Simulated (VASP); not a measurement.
# BAs (Fm-3m) in VASP: notebook

BAs is run at these levels: PBEsol; tasks: single point.

Everything below comes from runs of VASP 6.6.1. Logs are shortened: lines on timing, memory, paths and dates and some standing lists are left out, and cuts for length are marked.

**1. The cell of the first run**

It takes space group Fm-3m (No. 225, cubic). Conventional cell: a = 4.656 Å, b = 4.656 Å, c = 4.656 Å, α = 90.00°, β = 90.00°, γ = 90.00°. Within 3.1 Å of B (site symmetry m-3m) lie 6 As at 2.33 Å. As (site symmetry m-3m) has 6 B at 2.33 Å within 3.1 Å.

**2. Single point, PBEsol (Sc replaced by B, lengths x 0.821, strained)**

Contents of INCAR:

```
ALGO     = Normal         # electronic algorithm
EDIFF    = 1E-6           # SCF threshold, eV
ENCUT    = 500            # plane-wave cutoff, eV
GGA      = PS             # functional
GGA_COMPAT= False        
ISIF     = 2              # what is computed and relaxed
ISMEAR   = 0              # smearing method
LASPH    = True           # aspherical terms in the spheres
LCHARG   = False          # write CHGCAR
LREAL    = False          # projectors in reciprocal space
LWAVE    = False          # write WAVECAR
NBANDS   = 11             # bands
NELM     = 120            # most SCF steps
PREC     = Accurate       # precision mode
SIGMA    = 0.1            # smearing width, eV
```

Contents of KPOINTS:

```
k-points
0
Gamma
  6 6 6
```

Contents of POSCAR:

```
BAs
1.0
    0.0000000000      2.3280503141      2.3280503141
    2.3280503141      0.0000000000      2.3280503141
    2.3280503141      2.3280503141      0.0000000000
B As
1 1
Direct
    0.0000000000      0.0000000000      0.0000000000
    0.5000000000      0.5000000000      0.5000000000
```

Potentials or basis: VASP PAW PBE potentials, release 64 (B, As).

Command:

```console
$ cat potpaw_PBE.64/B/POTCAR potpaw_PBE.64/As/POTCAR > POTCAR
$ mpirun -np 1 vasp_std > vasp.out
```

OUTCAR:

```text
EDIFF = 1E-6
   ENCUT = 500
   GGA = PS
   ISIF = 2
   ISMEAR = 0
   LASPH = True
   LREAL = False
   NELM = 120
   PREC = Accurate

 ion  position               nearest neighbor table
   1  0.000  0.000  0.000-   2 2.33   2 2.33   2 2.33   2 2.33   2 2.33   2 2.33
   2  0.500  0.500  0.500-   1 2.33   1 2.33   1 2.33   1 2.33   1 2.33   1 2.33

  LATTYP: Found a face centered cubic cell.
 ALAT       =     4.6561006282

  Lattice vectors:

 A1 = (   0.0000000000,   2.3280503141,   2.3280503141)
 A2 = (   2.3280503141,   0.0000000000,   2.3280503141)
 A3 = (   2.3280503141,   2.3280503141,   0.0000000000)

Analysis of symmetry for initial positions (statically):
=====================================================================
 Subroutine PRICEL returns:
 Original cell was already a primitive cell.

 Routine SETGRP: Setting up the symmetry group for a
 face centered cubic supercell.

 Subroutine GETGRP returns: Found 48 space group operations
 (whereof 48 operations were pure point group operations)
 out of a pool of 48 trial point group operations.

The static configuration has the point symmetry O_h .

Analysis of symmetry for dynamics (positions and initial velocities):
=====================================================================
 Subroutine PRICEL returns:
 Original cell was already a primitive cell.

 Routine SETGRP: Setting up the symmetry group for a
 face centered cubic supercell.

 Subroutine GETGRP returns: Found 48 space group operations
 (whereof 48 operations were pure point group operations)
 out of a pool of 48 trial point group operations.

The dynamic configuration has the point symmetry O_h .

 Subroutine INISYM returns: Found 48 space group operations
 (whereof 48 operations are pure point group operations),
 and found     1 'primitive' translations

----------------------------------------------------------------------------------------

                                     Primitive cell

  volume of cell :      25.2352

  direct lattice vectors                    reciprocal lattice vectors
     0.000000000  2.328050314  2.328050314    -0.214771991  0.214771991  0.214771991
     2.328050314  0.000000000  2.328050314     0.214771991 -0.214771991  0.214771991
     2.328050314  2.328050314  0.000000000     0.214771991  0.214771991 -0.214771991

  length of vectors
     3.292360328  3.292360328  3.292360328     0.371996000  0.371996000  0.371996000

  position of ions in fractional coordinates (direct lattice)
     0.000000000  0.000000000  0.000000000
     0.500000000  0.500000000  0.500000000

  ion indices of the primitive-cell ions
   primitive index   ion index
                 1           1
                 2           2

----------------------------------------------------------------------------------------

 KPOINTS: k-points

Automatic generation of k-mesh.
 Grid dimensions read from file:
 generate k-points for:    6    6    6

 Generating k-lattice:

  Cartesian coordinates                     Fractional coordinates (reciprocal lattice)
    -0.035795332  0.035795332  0.035795332     0.166666667  0.000000000  0.000000000
     0.035795332 -0.035795332  0.035795332     0.000000000  0.166666667  0.000000000
     0.035795332  0.035795332 -0.035795332     0.000000000  0.000000000  0.166666667

  Length of vectors
     0.061999333  0.061999333  0.061999333

  Shift w.r.t. Gamma in fractional coordinates (k-lattice)
     0.000000000  0.000000000  0.000000000

 Subroutine IBZKPT returns following result:
 ===========================================

 Found     16 irreducible k-points:

 Following reciprocal coordinates:
            Coordinates               Weight
  0.000000  0.000000  0.000000      1.000000
  0.166667  0.000000  0.000000      8.000000
  0.333333  0.000000  0.000000      8.000000
  0.500000  0.000000  0.000000      4.000000
  0.166667  0.166667  0.000000      6.000000
  0.333333  0.166667  0.000000     24.000000
[... 8 lines left out ...]
 -0.333333  0.333333  0.166667     24.000000
 -0.333333  0.500000  0.166667     12.000000
   k-points           NKPTS =     16   k-points in BZ     NKDIM =     16   number of bands    NBANDS=     11
   number of dos      NEDOS =    301   number of ions     NIONS =      2
   total plane-waves  NPLWV =  13824
   dimension x,y,z NGX =    24 NGY =   24 NGZ =   24
   dimension x,y,z NGXF=    48 NGYF=   48 NGZF=   48
   ions per type =               1   1
   NGX,Y,Z   is equivalent  to a cutoff of  12.12, 12.12, 12.12 a.u.
   NGXF,Y,Z  is equivalent  to a cutoff of  24.24, 24.24, 24.24 a.u.
 SYSTEM =  unknown system
   PREC   = accura    normal or accurate (medium, high low for compatibility)
   ISTART =      0    job   : 0-new  1-cont  2-samecut
   ICHARG =      2    charge: 1-file 2-atom 10-const
   ISPIN  =      1    spin polarized calculation?
   LNONCOLLINEAR =      F non collinear calculations
   LSORBIT =      F    spin-orbit coupling
   LASPH  =      T    aspherical Exc in radial PAW
   ENCUT  =  500.0 eV  36.75 Ry    6.06 a.u.   6.00  6.00  6.00*2*pi/ulx,y,z
   NELM   =    120;   NELMIN=  2; NELMDL= -5     # of ELM steps
   EDIFF  = 0.1E-05   stopping-criterion for ELM
   LREAL  =      F    real-space projection
   EDIFFG = 0.1E-04   stopping-criterion for IOM
   NSW    =      0    number of steps for IOM
   IBRION =     -1    ionic relax: 0-MD 1-quasi-New 2-CG
   NFREE  =      0    steps in history (QN), initial steepest desc. (CG)
   ISIF   =      2    stress and relaxation
   ISYM   =      2    0-nonsym 1-usesym 2-fastsym
   POTIM  = 0.5000    time-step for ionic-motion
   TEBEG  =    0.0;   TEEND  =   0.0 temperature during run
   PSTRESS=    0.0 pullay stress
   NELECT =       8.0000    total number of electrons
   NUPDOWN=      -1.0000    fix difference up-down
   EMIN   =  10.00;   EMAX   =-10.00  energy-range for DOS
   EFERMI =   0.00;   METHOD = LEGACY
   ISMEAR =     0;   SIGMA  =   0.10  broadening in eV -4-tet -1-fermi 0-gaus
   EFERMI_NEDOS =   21; number of points for ismear=-14 and -15
   IALGO  =     38    algorithm
   IMIX   =      4    mixing-type and parameters
     AMIX     =   0.40;   BMIX     =  1.00
     AMIX_MAG =   1.60;   BMIX_MAG =  1.00
  volume/ion in A,a.u.               =      12.62        85.15
  Fermi-wavevector in a.u.,A,eV,Ry     =   1.116270  2.109444 16.953649  1.246058
  Thomas-Fermi vector in A             =   2.252882
   LORBIT       =      0    0 simple, 1 ext, 2 COOP (PROOUT), +10 PAW based schemes
   GGA     = PS    functional components
   LHFCALC =     F    Hartree Fock is set to
   AEXX    =    0.0000 exact exchange contribution
   IVDW    =     0    specifies the selected vdW correction
   LEPSILON=     F    determine dielectric tensor
   LRPA    =     F    only Hartree local field effects (RPA)
 non-spin polarized calculation
 Gauss-broadening in eV      SIGMA  =   0.10
  energy-cutoff  :      500.00
  volume of cell :       25.24
 maximum number of plane-waves:       650
   NGX = 13   NGY = 13   NGZ = 13

 number of electron       8.0000001 magnetization

 Free energy of the ion-electron system (eV)
  ---------------------------------------------------
  ext. energy  EPLUGINS =         0.00000000
  ---------------------------------------------------
  free energy    TOTEN  =       -10.44547588 eV

  energy without entropy =      -10.42969200  energy(sigma->0) =      -10.43758394

 E-fermi :   6.8724     XC(G=0): -11.3893

 val. band max:        6.8668134922   @ k =   0.0000   0.0000   0.0000
 cond. band min:       7.0097576863   @ k =  -0.3333   0.3333   0.0000
 fundamental gap:      0.1429441940
 Fermi energy:         6.8723523100

 k-point     1 :       0.0000    0.0000    0.0000
  band No.  band energies     occupation
      1      -8.7805      2.00000
      2       6.8668      1.06244
      3       6.8668      1.06244
      4       6.8668      1.06244
      5       9.9949      0.00000
      6      14.3428      0.00000
      7      14.3428      0.00000
      8      14.3428      0.00000
      9      15.6609      0.00000
     10      15.6609      0.00000
     11      15.6609      0.00000

 k-point     2 :       0.1667    0.0000    0.0000
  band No.  band energies     occupation
      1      -8.2649      2.00000
      2       3.9571      2.00000
      3       6.8543      1.20113
      4       6.8543      1.20113
      5      11.0305      0.00000
      6      12.4142      0.00000
      7      12.4142      0.00000
      8      13.6394      0.00000
      9      15.8299      0.00000
     10      16.7739      0.00000
     11      16.7739      0.00000

 k-point     3 :       0.3333    0.0000    0.0000
  band No.  band energies     occupation
      1      -6.7703      2.00000
      2      -0.0739      2.00000
      3       7.1144      0.00062
      4       7.1144      0.00062
      5       9.8671      0.00000
      6       9.8671      0.00000
      7      10.9462      0.00000
      8      12.5986      0.00000
      9      18.2040      0.00000
     10      19.7374      0.00000
     11      19.7374      0.00000

 k-point     4 :       0.5000    0.0000    0.0000
  band No.  band energies     occupation
      1      -5.1475      2.00000
      2      -2.6215      2.00000
      3       7.9812      0.00000
      4       7.9812      0.00000
      5       8.1452      0.00000
      6       8.1452      0.00000
      7      10.7988      0.00000
      8      12.1466      0.00000
      9      20.3450      0.00000
     10      23.1997      0.00000
     11      23.1997      0.00000

 k-point     5 :       0.1667    0.1667    0.0000
  band No.  band energies     occupation
      1      -8.0917      2.00000
      2       5.1506      2.00000
      3       5.5902      2.00000
      4       5.5902      2.00000
      5       9.2164      0.00000
      6      12.8584      0.00000
      7      13.3523      0.00000
      8      14.8368      0.00000
      9      14.8368      0.00000
     10      18.4052      0.00000
     11      18.4052      0.00000
[... 99 lines left out ...]
 k-point    13 :       0.5000    0.5000    0.0000
  band No.  band energies     occupation
      1      -3.7751      2.00000
      2      -0.8220      2.00000
      3       3.2494      2.00000
      4       3.2494      2.00000
      5       3.4662      2.00000
      6      10.5478      0.00000
      7      17.1593      0.00000
      8      17.1593      0.00000
      9      19.1598      0.00000
     10      24.0899      0.00000
     11      26.9495      0.00000

 k-point    14 :       0.5000    0.3333    0.1667
  band No.  band energies     occupation
      1      -5.4742      2.00000
      2       0.4625      2.00000
      3       2.3868      2.00000
      4       3.9312      2.00000
      5       8.1711      0.00000
      6      11.8955      0.00000
      7      14.1021      0.00000
      8      15.8960      0.00000
      9      16.8181      0.00000
     10      21.7888      0.00000
     11      22.5483      0.00000

 k-point    15 :      -0.3333    0.3333    0.1667
  band No.  band energies     occupation
      1      -4.0048      2.00000
      2      -1.2861      2.00000
      3       2.0475      2.00000
      4       2.6567      2.00000
      5       9.5459      0.00000
      6      10.5191      0.00000
      7      16.1229      0.00000
      8      16.6937      0.00000
      9      17.4091      0.00000
     10      18.2243      0.00000
     11      24.6886      0.00000

 k-point    16 :      -0.3333    0.5000    0.1667
  band No.  band energies     occupation
      1      -3.4776      2.00000
      2      -0.1368      2.00000
      3       0.5421      2.00000
      4       1.7189      2.00000
      5       7.7444      0.00000
      6      13.2813      0.00000
      7      13.4637      0.00000
      8      17.7035      0.00000
      9      18.1533      0.00000
     10      20.3091      0.00000
     11      26.9091      0.00000

------------------------ aborting loop because EDIFF is reached ----------------------------------------

  FORCE on cell =-STRESS in cart. coord.  units (eV):
  Direction    XX          YY          ZZ          XY          YZ          ZX
  --------------------------------------------------------------------------------------
  -------------------------------------------------------------------------------------
  Total       -1.0579071     -1.0579071     -1.0579071     -0.0000000      0.0000000     -0.0000000
  in kB      -67.1662366    -67.1662366    -67.1662366     -0.0000000      0.0000000     -0.0000000
  external PRESSURE =     -67.1662366 kB  Pullay stress =       0.0000000 kB

 VOLUME and BASIS-vectors are now :
 -----------------------------------------------------------------------------
  energy-cutoff  :      500.00
  volume of cell :       25.24
      direct lattice vectors                 reciprocal lattice vectors
     0.000000000  2.328050314  2.328050314    -0.214771991  0.214771991  0.214771991
     2.328050314  0.000000000  2.328050314     0.214771991 -0.214771991  0.214771991
     2.328050314  2.328050314  0.000000000     0.214771991  0.214771991 -0.214771991

 POSITION                                       TOTAL-FORCE (eV/Angst)
 -----------------------------------------------------------------------------------
      0.00000      0.00000      0.00000         0.000000      0.000000     -0.000000
      2.32805      2.32805      2.32805         0.000000      0.000000      0.000000
 -----------------------------------------------------------------------------------
    total drift:                                0.000000     -0.000000     -0.000000

  FREE ENERGIE OF THE ION-ELECTRON SYSTEM (eV)
  ---------------------------------------------------
  free  energy   TOTEN  =       -10.4454758807 eV

  energy  without entropy=      -10.4296920001  energy(sigma->0) =      -10.43758394
```

Run time: 3.2 s. Hardware: 1 thread of Intel Xeon Platinum 8559C (Emerald Rapids), shared host; peak memory 0.13 GiB.

Results:

```yaml
Free_energy: -10.4455 eV
Pressure: -6.7 GPa
Band_gap_on_the_k_mesh: zero (band 4 reaches 8.36 eV, above the bottom of band 5 at 3.47 eV)
```

Levels at points of the mesh, in eV from the Fermi level:
| k point | band 2 | band 3 | band 4 | band 5 | band 6 | band 7 |
| --- | --- | --- | --- | --- | --- | --- |
| (0.00, 0.00, 0.00) | -0.01 | -0.01 | -0.01 | 3.12 | 7.47 | 7.47 |
| (0.50, 0.00, 0.00) | -9.49 | 1.11 | 1.11 | 1.27 | 1.27 | 3.93 |
| (0.50, 0.50, 0.00) | -7.69 | -3.62 | -3.62 | -3.41 | 3.68 | 10.29 |

Caveat: the k points lie up to 0.39 Å⁻¹ apart; the cell differs from its parent crystal (Sc replaced by B, lengths x 0.821, strained); the PAW data sets were made with another functional, which shifts forces and pressure a little.

**3. Single point, PBEsol (Sc replaced by B, lengths x 0.821, strained)**

Contents of INCAR:

```
SYSTEM = BAs
PREC = Accurate
ENCUT = 500
EDIFF = 1E-6
ISMEAR = 0
SIGMA = 0.1
LREAL = .FALSE.
LASPH = .TRUE.
NELM = 120
ALGO = Normal
ISIF = 2
LWAVE = .FALSE.
LCHARG = .FALSE.
GGA = PS
NBANDS = 11
GGA_COMPAT = .FALSE.
```

Contents of KPOINTS:

```
Automatic mesh
0
G
  16 16 16
  0 0 0
```

POSCAR is that of step 2.

Potentials or basis: VASP PAW PBE potentials, release 64 (B, As).

Command:

```console
$ cat potpaw_PBE.64/B/POTCAR potpaw_PBE.64/As/POTCAR > POTCAR
$ mpirun -np 1 vasp_std > vasp.out
```

It took 11 s on 1 thread of Intel Xeon Platinum 8559C (Emerald Rapids), shared host; peak memory 0.16 GiB.

The run converged. Its results:

```yaml
Free_energy: -10.5112 eV
Pressure: -6.7 GPa
Band_gap_on_the_k_mesh: zero (band 4 reaches 8.46 eV, above the bottom of band 5 at 3.46 eV)
```

Levels at points of the mesh, in eV from the Fermi level:
```csv
k point,band 1,band 2,band 3,band 4,band 5,band 6,band 7,band 8,band 9
"(0.00, 0.00, 0.00)",-15.64,0.00,0.00,0.00,3.13,7.48,7.48,7.48,8.80
"(0.50, 0.00, 0.00)",-12.01,-9.48,1.12,1.12,1.28,1.28,3.94,5.28,13.48
"(0.50, 0.50, 0.00)",-10.64,-7.68,-3.61,-3.61,-3.40,3.69,10.30,10.30,12.30
```

Caveat: the cell differs from its parent crystal (Sc replaced by B, lengths x 0.821, strained); the PAW data sets were made with another functional, which shifts forces and pressure a little.
